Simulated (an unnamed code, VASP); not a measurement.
## Two plane-wave programs on Ta

INCAR

```
PREC = Accurate ; ENCUT = 500
EDIFF = 1E-7 ; ISMEAR = -1
SIGMA = 0.1 ; LREAL = F
LASPH = T ; NELM = 120
ALGO = Normal ; ISIF = 3
LWAVE = F ; LCHARG = F
GGA = CA ; IBRION = 2
NSW = 80 ; EDIFFG = -0.03
GGA_COMPAT = F ; NELMIN = 4
```

File KPOINTS:

```
Automatic mesh
0
Gamma
  13 13 7
```

POSCAR

```
Ta
1.0
    2.9003720700      0.0000000000      0.0000000000
   -1.4501860350      2.5117958930      0.0000000000
    0.0000000000      0.0000000000      5.1662740000
Ta
2
Direct
    0.6666666667      0.3333333333      0.7500000000
    0.3333333333      0.6666666667      0.2500000000
```

Input for the unnamed code:

```yaml
crystal:
  lattice:
    a: 2.90037207
    b: 2.90037207
    c: 5.166274
    alpha: 90.0
    beta: 90.0
    gamma: 120.0
  space_group: 194
  atoms:
    - { symbol: Ta, position: [0.6666666666666666, 0.3333333333333333, 0.75] }
kpoints:
  mp_grid:
    grid: [13, 13, 7]
hamiltonian:
  xc: lda
  pseudopotentials:
    kind: paw
scf:
  occupations:
    method: fermi_dirac
relax:
  f_tol: 0.03
  cell: {}
```

Alike in both runs: task relaxation of cell and atoms; functional LDA; k mesh 13 × 13 × 7; no spin polarisation.

|  | VASP | unnamed code |
| --- | --- | --- |
| version | VASP 6.6.1 | unnamed code |
| potentials or method | VASP PAW LDA potentials, release 64 (Ta_sv_GW), cutoff 500 eV | plane waves, PAW |
| occupations | fermi-dirac, width 0.1 eV | fermi-dirac |
| valence electrons in the cell | 26 | 26 |

```csv
,VASP,unnamed code,unnamed code less VASP
relaxed volume (Å³/atom),17.66,17.68,+0.025
relaxed length of the cell vector where the two differ most in proportion (Å),2.837,2.839,+0.0018
```

LDA's correlation is that of Perdew and Zunger in VASP and of Perdew and Wang (1992) in the unnamed code.

Spin-orbit coupling is off throughout.

Cost of the runs:

- unnamed code: 18 s of wall time on 1 thread of an AMD EPYC 7R43 (Zen 3).

Each run was timed once on a shared host, so it is rough. The unnamed code's time covers its whole relaxation, of 6 steps. The unnamed code was a development build. These times show the scale of the cost.
